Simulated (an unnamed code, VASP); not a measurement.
**One calculation of B2SbAs, two programs**

```
As B Sb
1.0
     3.63390    0.00000    0.00000
     0.00000    3.63390    0.00000
     0.00000    0.00000    5.15590
As B Sb
1 2 1
Direct
  0.00000 0.00000 0.00000
  0.00000 0.50000 0.76996
  0.50000 0.00000 0.23004
  0.50000 0.50000 0.50000
```

Alike in both runs: task single point; functional PBE; k mesh 6 × 6 × 4; no spin polarisation.

|  | VASP | unnamed code |
| --- | --- | --- |
| version | VASP 6.6.1 | unnamed code |
| potentials or method | VASP PAW PBE potentials, release 64 (As, B, Sb) | plane waves, PAW |
| plane-wave cutoff (eV) | 520 | 420 |
| occupations | gaussian, width 0.01 eV | fixed |
| valence electrons in the cell | 16 | 36 |

|  | VASP | unnamed code | unnamed code less VASP |
| --- | --- | --- | --- |
| gap on the k mesh at the Fermi level (eV) | 0.89 | 0.89 | +0.006 |
| pressure (GPa) | -5.3 | -5.7 | -0.37 |
| rms of the force components (eV/Å) | 0.027 | 0.039 | +0.0114 |

VASP's potentials hold 16 valence electrons a cell and the unnamed code's 36, so a difference there can come from the potentials and not from the codes.

Spin-orbit coupling is off throughout.

Time and hardware:

- unnamed code: 3.2 s of wall time on 2 threads of an Arm Neoverse V1, started by `dft run input.yaml --threads 2 --pin off --max-ram 2764MiB --backend cpu --events-out ev --progress --plain --runs-dir out`.

Each run was timed once on a host shared with other jobs, which can slow it. A time includes anything else that the run computed. The unnamed code was a development build. These times show the scale of the cost.
